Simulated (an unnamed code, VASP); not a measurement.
# One calculation of Bi2Br3, two programs

```
CELL_PARAMETERS angstrom
4.04122 0.00000 0.00000
-2.02061 3.49980 0.00000
0.00000 0.00000 9.55668
ATOMIC_POSITIONS crystal
Bi 0.66667 0.33333 0.17418
Bi 0.33333 0.66667 0.82582
Br 0.00000 0.00000 0.00000
Br 0.33333 0.66667 0.34836
Br 0.66667 0.33333 0.65164
```

Alike in both runs: task relaxation of cell and atoms; functional PBE; dispersion D3(BJ); k mesh 6 × 6 × 2; occupations gaussian, width 0.1 eV; no spin polarisation.

|  | VASP | unnamed code |
| --- | --- | --- |
| version | VASP 6.6.1 | unnamed code |
| potentials or method | VASP PAW PBE potentials, release 64 (Bi_d, Br), cutoff 600 eV | scalar-relativistic, plane waves, PAW |
| valence electrons in the cell | 51 | 51 |

|  | VASP | unnamed code | unnamed code less VASP |
| --- | --- | --- | --- |
| gap on the k mesh at the Fermi level, each at its own relaxed structure (eV) | none | none | - |
| relaxed volume (Å³/atom) | 31.72 | 31.97 | +0.254 |
| relaxed cell length with the largest relative difference (Å) | 7.520 | 7.655 | +0.1346 |

A gap of «none» marks a metal or a gap that the smearing closes.

Neither program's run includes spin-orbit coupling. Noted on VASP's run: the volume moved by over 15 %.

Time and hardware:

|  | VASP | unnamed code |
| --- | --- | --- |
| wall time | not given | 126 s |
| run on | 1 core | 1 thread |
| processor | Intel Xeon Platinum 8559C (Emerald Rapids) | Intel Xeon at 2.5 GHz (Skylake/Cascade Lake) |
| launch command | `mpirun -np 1 vasp_std > vasp.out` | `dft run input.yaml --threads 1 --pin off --max-ram 2560MiB --backend cpu --events-out ev --progress --plain --runs-dir out` |

Each run was timed once on a shared host, so it is rough. The unnamed code's time covers its whole relaxation, of 15 steps. The unnamed code was a development build. These times show the scale of the cost.
